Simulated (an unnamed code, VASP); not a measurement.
Cs3H in VASP and in the unnamed code

```xyz
8
Lattice="8.2559 0.0000 0.0000 0.0000 8.2559 0.0000 0.0000 0.0000 8.2559" Properties=species:S:1:pos:R:3 pbc="T T T"
Cs    2.0640    0.0000    4.1279
Cs    4.1279    6.1919    0.0000
Cs    6.1919    0.0000    4.1279
Cs    4.1279    2.0640    0.0000
Cs    0.0000    4.1279    6.1919
Cs    0.0000    4.1279    2.0640
H     0.0000    0.0000    0.0000
H     4.1279    4.1279    4.1279
```

Change from the starting cell: species swapped into the Ta3Sn type (Pm-3n, No. 223).

Alike in both runs: functional PBE; k mesh 4 × 4 × 4; occupations gaussian, width 0.1 eV; no spin polarisation.

The unnamed code relaxed the structure, and its values are those at the end. VASP's run is a single point on that final structure, the one shown.

|  | VASP | unnamed code |
| --- | --- | --- |
| version | VASP 6.6.1 | unnamed code |
| potentials or method | VASP PAW PBE potentials, release 64 (Cs_sv, H) | scalar-relativistic, plane waves, PAW |
| plane-wave cutoff (eV) | 520 | 420 |
| valence electrons in the cell | 56 | 56 |

```tsv
	VASP	unnamed code	unnamed code less VASP
gap on the k mesh at the Fermi level (eV)	none	none	-
pressure (GPa)	0.2	0.2	+0.01
```

A gap of «none» marks a metal or a gap that the smearing closes.

Neither program's run includes spin-orbit coupling.

Cost of the runs:

- unnamed code: 53 s of wall time on 1 thread of an Intel Xeon Platinum 8488C (Sapphire Rapids), started by `dft run input.yaml --threads 1 --pin off --max-ram 2048MiB --backend cpu --events-out ev --progress --plain --runs-dir out`.

Each time is that of a single run on a shared host, so it is rough. The unnamed code's time covers its whole relaxation, of 7 steps. The unnamed code was a development build.
